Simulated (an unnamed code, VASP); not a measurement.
**One calculation of YN, two programs**

The input POSCAR:

```
YN
1.0
    0.0000000000      2.4480481424      2.5895453251
    2.4480481424      0.0000000000      2.5895453251
    2.4480481424      2.4480481424      0.0000000000
Y N
1 1
Direct
    0.0000000000      0.0000000000      0.0000000000
    0.5000000000      0.5000000000      0.5000000000
```

INCAR.step1

```
PREC = Accurate
ENCUT = 520
EDIFF = 1E-5
ISMEAR = 0
SIGMA = 0.01
LREAL = F
LASPH = T
NELM = 100
ALGO = Normal
ISIF = 2
LWAVE = T
LCHARG = F
NBANDS = 15
GGA = PE
```

File INCAR.step2:

```
PREC = Accurate
ENCUT = 520
EDIFF = 1E-7
ISMEAR = 0
SIGMA = 0.01
LREAL = F
LASPH = T
NELM = 100
ALGO = Normal
ISIF = 2
LWAVE = F
LCHARG = F
GGA = PE
LHFCALC = T
HFSCREEN = 0.2079
PRECFOCK = Normal
NBANDS = 15
ISTART = 1
```

Contents of KPOINTS:

```
regular mesh
0
Gamma
  6 6 6
```

Input for the unnamed code:

```yaml
crystal:
  lattice:
    - [0.0, 2.4480481424, 2.5895453251]
    - [2.4480481424, 0.0, 2.5895453251]
    - [2.4480481424, 2.4480481424, 0.0]
  atoms:
    - { symbol: "Y", position: [0.0, 0.0, 0.0] }
    - { symbol: "N", position: [0.5, 0.5, 0.5] }
kpoints:
  mp_grid: { grid: [6, 6, 6] }
  band_path:
    path:
      - [0.0, 0.0, 0.0]
      - [0.5, 0.0, 0.5]
      - [0.625, 0.25, 0.625]
      - [0.375, 0.375, 0.75]
      - [0.5, 0.5, 0.5]
      - [0.5, 0.25, 0.75]
    npoints: 1
hamiltonian:
  xc: hse06
scf:
  occupations: { method: fixed }
  n_extra_bands: 4
output:
  forces: true
  stress: true
  eigenvalues: true
```

Change from the starting cell: uniaxial_z strain +5.8%.

Alike in both runs: task single point; functional HSE06; k mesh 6 × 6 × 6; no spin polarisation.

|  | VASP | unnamed code |
| --- | --- | --- |
| version | VASP 6.6.1 | unnamed code |
| potentials or method | VASP PAW PBE potentials, release 64 (Y_sv, N) | plane waves, PAW |
| plane-wave cutoff (eV) | 520 | 420 |
| occupations | gaussian, width 0.01 eV | fixed |
| valence electrons in the cell | 16 | 16 |

```tsv
	VASP	unnamed code	unnamed code less VASP
gap on the k mesh at the Fermi level (eV)	1.11	1.11	0.000
pressure (GPa)	-9.0	-8.8	+0.29
traceless stress, the component that is largest in VASP (GPa)	-5.54	-5.58	-0.037
```

The unnamed code's warnings: stress exchange threshold loose, stress scf threshold loose.
